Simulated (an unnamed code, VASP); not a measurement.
# ZnS: VASP beside the unnamed code

File INCAR:

```
PREC = Accurate
ENCUT = 520
EDIFF = 1E-6
ISMEAR = 0
SIGMA = 0.05
LREAL = F
LASPH = T
NELM = 80
ALGO = Normal
ISIF = 2
LWAVE = F
LCHARG = F
GGA = PS
NBANDS = 46
```

File KPOINTS:

```
Automatic mesh
0
Gamma
  6 6 6
```

POSCAR

```
ZnS
1.0
    5.3565181498      0.0000000000      0.0000000000
    0.0000000000     -5.3565181498      0.0000000000
    0.0000000000      0.0000000000     -5.3565181498
Zn S
4 4
Direct
    0.0247516237      0.0247516237      0.0000000000
    0.5000000000      0.5000000000      0.0000000000
    0.5000000000      0.0000000000      0.5000000000
    0.0000000000      0.5000000000      0.5000000000
    0.7500000000      0.7500000000      0.7500000000
    0.2500000000      0.2500000000      0.7500000000
    0.2500000000      0.7500000000      0.2500000000
    0.7500000000      0.2500000000      0.2500000000
```

Input for the unnamed code:

```yaml
crystal:
  lattice:
    - [5.3565181498, 0.0, 0.0]
    - [0.0, -5.3565181498, 0.0]
    - [0.0, 0.0, -5.3565181498]
  atoms:
    - { symbol: Zn, position: [0.0247516237, 0.0247516237, 0.0] }
    - { symbol: Zn, position: [0.5, 0.5, 0.0] }
    - { symbol: Zn, position: [0.5, 0.0, 0.5] }
    - { symbol: Zn, position: [0.0, 0.5, 0.5] }
    - { symbol: S, position: [0.75, 0.75, 0.75] }
    - { symbol: S, position: [0.25, 0.25, 0.75] }
    - { symbol: S, position: [0.25, 0.75, 0.25] }
    - { symbol: S, position: [0.75, 0.25, 0.25] }
basis:
  ecutwfc: 420
kpoints:
  mp_grid: { grid: [6, 6, 6] }
hamiltonian:
  xc: pbesol
scf:
  occupations: { method: gaussian, width: 0.05 }
output:
  forces: true
  stress: true
  eigenvalues: true
```

Alike in both runs: task single point; functional PBEsol; k mesh 6 × 6 × 6; occupations gaussian, width 0.05 eV; no spin polarisation.

```csv
,VASP,unnamed code
version,VASP 6.6.1,unnamed code
potentials or method,"VASP PAW PBE potentials, release 64 (Zn, S)","scalar-relativistic, plane waves, PAW"
plane-wave cutoff (eV),520,420
valence electrons in the cell,72,72
```

VASP gave:

| Quantity | Value |
| --- | --- |
| gap on the k mesh at the Fermi level (eV) | 2.04 |
| least direct gap on the mesh (eV) | 2.04 |
| pressure (GPa) | 0.5 |
| traceless stress, the component that is largest in VASP (GPa) | 0.91 |
| rms of the force components (eV/Å) | 0.387 |

Estimate the unnamed code's values.

gap on the k mesh at the Fermi level (eV): 2.03; least direct gap on the mesh (eV): 2.03; pressure (GPa): 0.3; traceless stress, the component that is largest in VASP (GPa): 0.91; rms of the force components (eV/Å): 0.384.

VASP's potentials were made for PBE, not for PBEsol. Atom by atom the forces differ by 0.003 eV/Å (rms over components).

Run times:

|  | VASP | unnamed code |
| --- | --- | --- |
| wall time | not given | 43 s |
| run on | 1 core | 1 thread |
| processor | Intel Xeon 8259CL | Arm Neoverse V2 |
| launch command | `mpirun -np 1 vasp_std > vasp.out` | `dft run input.yaml --threads 1 --pin off --max-ram 2560MiB --backend cpu --events-out ev --progress --plain --runs-dir out` |

Each run was timed once on a shared host, so it is rough. A run may also have computed things that aren't shown. The unnamed code was a development build.
